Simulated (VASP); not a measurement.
# Al16NO22 (a cell with a defect) in VASP: single point with r2SCAN+D3(BJ)

Aim: the single point of Al16NO22 (a cell with a defect) with r2SCAN+D3(BJ).

All numbers are computed with VASP 6.6.1; they aren't measurements. Logs are shortened: lines on timing, memory, paths and dates and some standing lists are left out, and cuts for length are marked.

**1. The cell of the first run**

The cell holds a defect, 39 atoms: a = 6.968 Å, b = 6.968 Å, c = 6.968 Å, α = 85.75°, β = 85.75°, γ = 85.75°.

**2. Single point, r2SCAN+D3(BJ)**

POSCAR reads:

```
Al16NO22
1.0
   -4.7406000000     -2.7369870000      4.3108670000
    4.7406000000     -2.7369870000      4.3108670000
    0.0000000000      5.4739730000      4.3108670000
Al O N
16 22 1
Direct
    0.3218538760      0.3664041439      0.3452394181
    0.1535748396      0.1510570149      0.1452927198
    0.6444355457      0.6454727562      0.6534068132
    0.8532759343      0.8446603582      0.8560003054
    0.8347819281      0.8592834680      0.3605721048
    0.6394066163      0.6482375659      0.1483899149
    0.1522518455      0.1482491876      0.6520862308
    0.3578837788      0.3548442902      0.8473736460
    0.8585332689      0.3565265609      0.8571671724
    0.6746406603      0.1377839333      0.6501083493
    0.1406872959      0.6602215320      0.1429143056
    0.3443589413      0.8504609115      0.3543244376
    0.3530967329      0.8532235101      0.8486956042
    0.1470142696      0.6524021952      0.6492362077
    0.6438592524      0.1382894933      0.1325280467
    0.8636626137      0.3670910827      0.3558965065
    0.5998715392      0.3958560137      0.7364414052
    0.7391654848      0.5930396779      0.4063339757
    0.4001129258      0.7505765802      0.5965884777
    0.3946192112      0.5959542743      0.2519162503
    0.2539816112      0.4054938671      0.5938382982
    0.0977762688      0.9054598954      0.7507699324
    0.2500348201      0.1052776164      0.4002534392
    0.9136027830      0.2631359645      0.6090983011
    0.7467219074      0.8889844902      0.6115589437
    0.0890185715      0.7550157027      0.4037476685
    0.0928240482      0.4089509098      0.2396545502
    0.2500230063      0.5978473323      0.9031045813
    0.8966931959      0.7606751813      0.1038773305
    0.9065703321      0.5974151619      0.7563456644
    0.7438112617      0.4117043554      0.0918956345
    0.1042926113      0.2498079470      0.9069337070
    0.5795180225      0.8953181322      0.2438014186
    0.7593846425      0.0941933165      0.9021755820
    0.4063671246      0.2550291083      0.1033371723
    0.4128196400      0.0987543318      0.7430970723
    0.2421474297      0.9079302420      0.0957174317
    0.5917310560      0.7453645623      0.9049095282
    0.8131089492      0.1249785438      0.3189955949
```

INCAR.step1 reads:

```
PREC = Accurate
ENCUT = 520
ISMEAR = -1
SIGMA = 0.02
LREAL = Auto
LASPH = True
NELM = 100
NBANDS = 118
NELECT = 184.0
GGA = PE
ALGO = Normal
EDIFF = 1E-4
LWAVE = True
LCHARG = False
```

INCAR.step2 reads:

```
PREC = Accurate
ENCUT = 520
EDIFF = 1E-6
ISMEAR = -1
SIGMA = 0.02
LREAL = Auto
LASPH = True
NELM = 100
ALGO = Normal
ISIF = 2
LWAVE = False
LCHARG = False
METAGGA = R2SCAN
LMIXTAU = True
IVDW = 12
VDW_S6 = 1.0
VDW_S8 = 0.78981345
VDW_A1 = 0.49484001
VDW_A2 = 5.73083694
NBANDS = 118
NELECT = 184.0
ISTART = 1
```

KPOINTS reads:

```
regular mesh
0
Gamma
  2 2 2
```

Potentials or basis: VASP PAW PBE potentials, release 64 (Al, O, N).

The run is started by

```sh
cat potpaw_PBE.64/Al/POTCAR potpaw_PBE.64/O/POTCAR potpaw_PBE.64/N/POTCAR > POTCAR
cp INCAR.step1 INCAR
mpirun -np 1 vasp_std > vasp.out
cp INCAR.step2 INCAR
mpirun -np 1 vasp_std > vasp.out
```

OUTCAR:

```text
PREC = Accurate
   ENCUT = 520
   EDIFF = 1E-6
   ISMEAR = -1
   LREAL = Auto
   LASPH = True
   NELM = 100
   ISIF = 2
   METAGGA = R2SCAN
   IVDW = 12
   NELECT = 184.0
   ISTART = 1
 IVDW          = 12

 ion  position               nearest neighbor table
   1  0.322  0.366  0.345-  20 1.78  21 1.80  27 1.80  23 1.93  35 1.94   2 2.53  11 2.69   7 2.77
                            15 3.01  14 3.13  16 3.19   6 3.23
   2  0.154  0.151  0.145-  32 1.80  37 1.81  23 1.94  35 1.95  27 1.97   1 2.53  12 2.77   8 2.79
                            16 2.82   9 3.17  13 3.21   5 3.32
   3  0.644  0.645  0.653-  17 1.83  18 1.85  19 1.86  25 1.88  38 1.93  30 2.01   4 2.63  13 2.74
                             5 2.75   9 2.78   8 3.12  16 3.17  12 3.24
   4  0.853  0.845  0.856-  29 1.82  34 1.85  22 1.87  25 1.90  30 1.91  38 1.99   3 2.63  10 2.69
                            14 2.74   6 2.77  11 3.08  15 3.12   7 3.26
   5  0.835  0.859  0.361-  25 1.83  39 1.85  26 1.90  29 1.97  33 2.00  18 2.01   6 2.67  15 2.75
                             3 2.75  11 2.86  10 3.00  14 3.26   2 3.32
   6  0.639  0.648  0.148-  31 1.81  38 1.82  20 1.85  33 1.90  18 1.98  29 2.00   5 2.67   4 2.77
                            12 2.78  16 2.80  13 3.18   9 3.20   1 3.23
   7  0.152  0.148  0.652-  24 1.83  22 1.83  23 1.87  32 1.96  36 1.97  21 1.98   8 2.62  13 2.74
                             1 2.77   9 2.79  12 3.20  16 3.21   4 3.26  10 3.34
   8  0.358  0.355  0.847-  17 1.84  28 1.86  35 1.91  21 1.96  32 1.97  36 1.98   7 2.62   2 2.79
                            14 2.79  10 2.90   3 3.12  15 3.15  11 3.28
   9  0.859  0.357  0.857-  30 1.82  31 1.82  32 1.86  24 1.89  34 2.00  17 2.04  10 2.63  15 2.78
                             3 2.78   7 2.79   2 3.17  14 3.18   6 3.20
  10  0.675  0.138  0.650-  25 1.80  34 1.89  36 1.92  24 1.93  17 1.96  39 2.44   9 2.63   4 2.69
                            16 2.81   8 2.90   5 3.00  13 3.26   7 3.34  15 3.35
  11  0.141  0.660  0.143-  29 1.82  28 1.85  27 1.87  37 1.91  26 1.98  20 1.98  12 2.61   1 2.69
                            13 2.76   5 2.86   4 3.08  16 3.13   8 3.28
  12  0.344  0.850  0.354-  33 1.80  19 1.84  23 1.89  26 1.94  20 1.96  37 1.99  11 2.61  14 2.73
                             2 2.77   6 2.78   7 3.20  15 3.23   3 3.24
  13  0.353  0.853  0.849-  38 1.83  36 1.87  37 1.89  19 1.94  22 1.95  28 1.97  14 2.61   7 2.74
                             3 2.74  11 2.76   6 3.18   2 3.21  10 3.26
  14  0.147  0.652  0.649-  30 1.84  26 1.87  21 1.88  19 1.94  22 1.95  28 1.96  13 2.61  12 2.73
                             4 2.74   8 2.79   1 3.13   9 3.18   5 3.26
  15  0.644  0.138  0.133-  34 1.78  35 1.81  39 1.81  33 1.88  31 2.07   5 2.75   9 2.78  16 2.90
                             1 3.01   4 3.12   8 3.15  12 3.23  10 3.35
  16  0.864  0.367  0.356-  27 1.77  18 1.79  39 1.79  24 1.90  31 2.07   6 2.80  10 2.81   2 2.82
                            15 2.90  11 3.13   3 3.17   1 3.19   7 3.21
  17  0.600  0.396  0.736-   3 1.83   8 1.84  10 1.96   9 2.04
  18  0.739  0.593  0.406-  16 1.79   3 1.85   6 1.98   5 2.01
  19  0.400  0.751  0.597-  12 1.84   3 1.86  14 1.94  13 1.94
  20  0.395  0.596  0.252-   1 1.78   6 1.85  12 1.96  11 1.98
  21  0.254  0.405  0.594-   1 1.80  14 1.88   8 1.96   7 1.98
[... 16 lines left out ...]
  38  0.592  0.745  0.905-   6 1.82  13 1.83   3 1.93   4 1.99
  39  0.813  0.125  0.319-  16 1.79  15 1.81   5 1.85  10 2.44

  LATTYP: Found a trigonal (rhomboedric) cell.
 ALAT       =     6.9676362345
 COS(alpha) =     0.0741819333

  Lattice vectors:

 A1 = (  -4.7406000000,  -2.7369870000,   4.3108670000)
 A2 = (   4.7406000000,  -2.7369870000,   4.3108670000)
 A3 = (   0.0000000000,   5.4739730000,   4.3108670000)

Analysis of symmetry for initial positions (statically):
=====================================================================
 Subroutine PRICEL returns:
 Original cell was already a primitive cell.

 Routine SETGRP: Setting up the symmetry group for a
 trigonal (rhombohedral) supercell.

 Subroutine GETGRP returns: Found  1 space group operations
 (whereof  1 operations were pure point group operations)
 out of a pool of 12 trial point group operations.

The static configuration has the point symmetry C_1 .

Analysis of symmetry for dynamics (positions and initial velocities):
=====================================================================
 Subroutine PRICEL returns:
 Original cell was already a primitive cell.

 Routine SETGRP: Setting up the symmetry group for a
 trigonal (rhombohedral) supercell.

 Subroutine GETGRP returns: Found  1 space group operations
 (whereof  1 operations were pure point group operations)
 out of a pool of 12 trial point group operations.

The dynamic configuration has the point symmetry C_1 .

 Subroutine INISYM returns: Found  1 space group operations
 (whereof  1 operations are pure point group operations),
 and found     1 'primitive' translations

[... 109 lines left out ...]
     0.052735941 -0.030447110  0.038661981     0.000000000  0.500000000  0.000000000
     0.000000000  0.060894219  0.038661988    -0.000000000 -0.000000000  0.500000000

  Length of vectors
     0.072130816  0.072130816  0.072130820

  Shift w.r.t. Gamma in fractional coordinates (k-lattice)
     0.000000000  0.000000000  0.000000000

 Subroutine IBZKPT returns following result:
 ===========================================

 Found      8 irreducible k-points:

 Following reciprocal coordinates:
            Coordinates               Weight
  0.000000  0.000000  0.000000      1.000000
  0.500000 -0.000000  0.000000      1.000000
 -0.000000  0.500000  0.000000      1.000000
  0.000000  0.000000  0.500000      1.000000
  0.500000  0.500000  0.000000      1.000000
  0.500000 -0.000000  0.500000      1.000000
 -0.000000  0.500000  0.500000      1.000000
  0.500000  0.500000  0.500000      1.000000
   k-points           NKPTS =      8   k-points in BZ     NKDIM =      8   number of bands    NBANDS=    118
   number of dos      NEDOS =    301   number of ions     NIONS =     39
   total plane-waves  NPLWV = 157464
   dimension x,y,z NGX =    54 NGY =   54 NGZ =   54
   dimension x,y,z NGXF=   108 NGYF=  108 NGZF=  108
   ions per type =              16  22   1
   NGX,Y,Z   is equivalent  to a cutoff of  12.88, 12.88, 12.88 a.u.
   NGXF,Y,Z  is equivalent  to a cutoff of  25.77, 25.77, 25.77 a.u.
 SYSTEM =  unknown system
   PREC   = accura    normal or accurate (medium, high low for compatibility)
   ISTART =      1    job   : 0-new  1-cont  2-samecut
   ICHARG =      0    charge: 1-file 2-atom 10-const
   ISPIN  =      1    spin polarized calculation?
   LNONCOLLINEAR =      F non collinear calculations
   LSORBIT =      F    spin-orbit coupling
   LASPH  =      T    aspherical Exc in radial PAW
   ENCUT  =  520.0 eV  38.22 Ry    6.18 a.u.  12.96 12.96 12.96*2*pi/ulx,y,z
   NELM   =    100;   NELMIN=  2; NELMDL=  0     # of ELM steps
   EDIFF  = 0.1E-05   stopping-criterion for ELM
   LREAL  =      T    real-space projection
   EDIFFG = 0.1E-04   stopping-criterion for IOM
   NSW    =      0    number of steps for IOM
   IBRION =     -1    ionic relax: 0-MD 1-quasi-New 2-CG
   NFREE  =      0    steps in history (QN), initial steepest desc. (CG)
   ISIF   =      2    stress and relaxation
   ISYM   =      2    0-nonsym 1-usesym 2-fastsym
   POTIM  = 0.5000    time-step for ionic-motion
   TEBEG  =    0.0;   TEEND  =   0.0 temperature during run
   PSTRESS=    0.0 pullay stress
   NELECT =     184.0000    total number of electrons
   NUPDOWN=      -1.0000    fix difference up-down
   EMIN   =  10.00;   EMAX   =-10.00  energy-range for DOS
   EFERMI =   0.00;   METHOD = LEGACY
   ISMEAR =    -1;   SIGMA  =   0.02  broadening in eV -4-tet -1-fermi 0-gaus
   EFERMI_NEDOS =   21; number of points for ismear=-14 and -15
   IALGO  =     38    algorithm
   IMIX   =      4    mixing-type and parameters
     AMIX     =   0.40;   BMIX     =  1.00
     AMIX_MAG =   1.60;   BMIX_MAG =  1.00
  volume/ion in A,a.u.               =       8.61        58.07
  Fermi-wavevector in a.u.,A,eV,Ry     =   1.339903  2.532050 24.427098  1.795341
  Thomas-Fermi vector in A             =   2.468258
   LORBIT       =      0    0 simple, 1 ext, 2 COOP (PROOUT), +10 PAW based schemes
   METAGGA = R2SCAN    functional components
   LHFCALC =     F    Hartree Fock is set to
   AEXX    =    0.0000 exact exchange contribution
   IVDW    =    12    specifies the selected vdW correction
   LEPSILON=     F    determine dielectric tensor
   LRPA    =     F    only Hartree local field effects (RPA)
 non-spin polarized calculation
  energy-cutoff  :      520.00
  volume of cell :      335.60
 maximum number of plane-waves:      9044
 NGX is ok and might be reduce to    54

 number of electron     184.0000003 magnetization

 Free energy of the ion-electron system (eV)
  ---------------------------------------------------
  ext. energy  EPLUGINS =         0.00000000
  ---------------------------------------------------
  free energy    TOTEN  =      -379.10778214 eV

  energy without entropy =     -379.10778214  energy(sigma->0) =     -379.10778214

 E-fermi :   7.5637     XC(G=0): -12.1115

 val. band max:        7.0911895965   @ k =   0.5000   0.5000   0.5000
 cond. band min:      10.2992008015   @ k =   0.0000   0.0000   0.0000
 fundamental gap:      3.2080112051
 Fermi energy:         7.5637241855

 k-point     1 :       0.0000    0.0000    0.0000
  band No.  band energies     occupation
      1     -14.5534      2.00000
      2     -13.7138      2.00000
      3     -13.3933      2.00000
      4     -13.1827      2.00000
      5     -12.9541      2.00000
      6     -12.7646      2.00000
[... 845 lines left out ...]
    103      16.5814      0.00000
    104      16.7314      0.00000
 [bands above 104 left out]

------------------------ aborting loop because EDIFF is reached ----------------------------------------

 Edisp (eV)   -4.43039

 E8    (eV) :    -1.2906

  FORCE on cell =-STRESS in cart. coord.  units (eV):
  Direction    XX          YY          ZZ          XY          YZ          ZX
  --------------------------------------------------------------------------------------
  -------------------------------------------------------------------------------------
  Total      -6.99025    -2.25365     1.06707    -7.44824    -2.64669    -4.45269
  in kB     -33.37193   -10.75907     5.09427   -35.55842   -12.63547   -21.25747
  external pressure =      -13.01 kB  Pullay stress =        0.00 kB

 VOLUME and BASIS-vectors are now :
 -----------------------------------------------------------------------------
  energy-cutoff  :      520.00
  volume of cell :      335.60
      direct lattice vectors                 reciprocal lattice vectors
    -4.740600000 -2.736987000  4.310867000    -0.105471881 -0.060894219  0.077323961
     4.740600000 -2.736987000  4.310867000     0.105471881 -0.060894219  0.077323961
     0.000000000  5.473973000  4.310867000     0.000000000  0.121788439  0.077323975

 POSITION                                       TOTAL-FORCE (eV/Angst)
 -----------------------------------------------------------------------------------
      0.21120      0.00608      4.45527         0.022131     -0.001251     -0.048696
     -0.01194     -0.03845      1.93956         0.156293      0.207289     -0.092525
      0.00492      0.04627      8.37737         0.020997     -0.027473     -0.010609
     -0.04084      0.03849     11.00968         0.009801     -0.012019     -0.011179
      0.11615     -2.66287      8.85727        -0.105675     -0.036048     -0.011219
      0.04186     -2.71198      6.19055         0.047490     -0.002465      0.026344
[... 31 lines left out ...]
      0.72831      1.29384      9.66499         0.017520     -0.013105      0.025410
     -3.26215     -0.82136      5.41912        -0.600930     -0.545930      0.058473
 -----------------------------------------------------------------------------------
    total drift:                               -0.007600      0.030521     -0.008915

  FREE ENERGIE OF THE ION-ELECTRON SYSTEM (eV)
  ---------------------------------------------------
  free  energy   TOTEN  =      -383.5381732771 eV

  energy  without entropy=     -383.5381732770  energy(sigma->0) =     -383.53817328
```

It took 34 min on 1 thread of AMD EPYC (Zen 3), shared host; peak memory 0.57 GiB.

What came out:

```
Free energy                : -383.5382 eV
Largest force              : 0.814 eV/Å
Dispersion energy per atom : -0.114 eV
```

Forces in eV/Å, atoms in the order of the input:
```
Al   0.022 -0.001 -0.049
Al   0.156  0.207 -0.093
Al   0.021 -0.027 -0.011
Al   0.010 -0.012 -0.011
Al  -0.106 -0.036 -0.011
Al   0.047 -0.002  0.026
Al   0.034  0.007 -0.016
Al   0.020  0.089  0.000
Al   0.014 -0.005  0.014
Al   0.033  0.171  0.109
Al  -0.007 -0.013  0.010
Al   0.027  0.003  0.017
Al   0.025  0.010  0.018
Al  -0.004  0.003 -0.001
Al  -0.041 -0.013  0.003
Al  -0.034 -0.049 -0.053
O    0.022  0.040  0.003
O   -0.016  0.019  0.000
O    0.015  0.012  0.006
O   -0.001 -0.028  0.033
O    0.003  0.020 -0.005
O    0.004  0.005 -0.003
O   -0.006  0.030  0.034
O    0.081  0.025 -0.079
O    0.079 -0.058 -0.013
O   -0.032  0.004  0.009
O    0.062 -0.020  0.057
O    0.008  0.001  0.001
O   -0.034  0.024 -0.056
O    0.034 -0.010 -0.024
O    0.050  0.057 -0.007
O    0.038  0.001 -0.017
O    0.035  0.011  0.069
O    0.013 -0.004 -0.031
O   -0.023  0.070 -0.011
O    0.018  0.011  0.007
O    0.017  0.019 -0.010
O    0.018 -0.013  0.025
N   -0.601 -0.546  0.058
```

Caveat: the k points lie up to 0.45 Å⁻¹ apart; the cell carries a net charge on a neutralising background, which shifts energy and pressure; the cell is charged against a uniform background, so pressure and absolute levels hang on convention; the PAW data sets were made with another functional, which shifts forces and pressure a little.
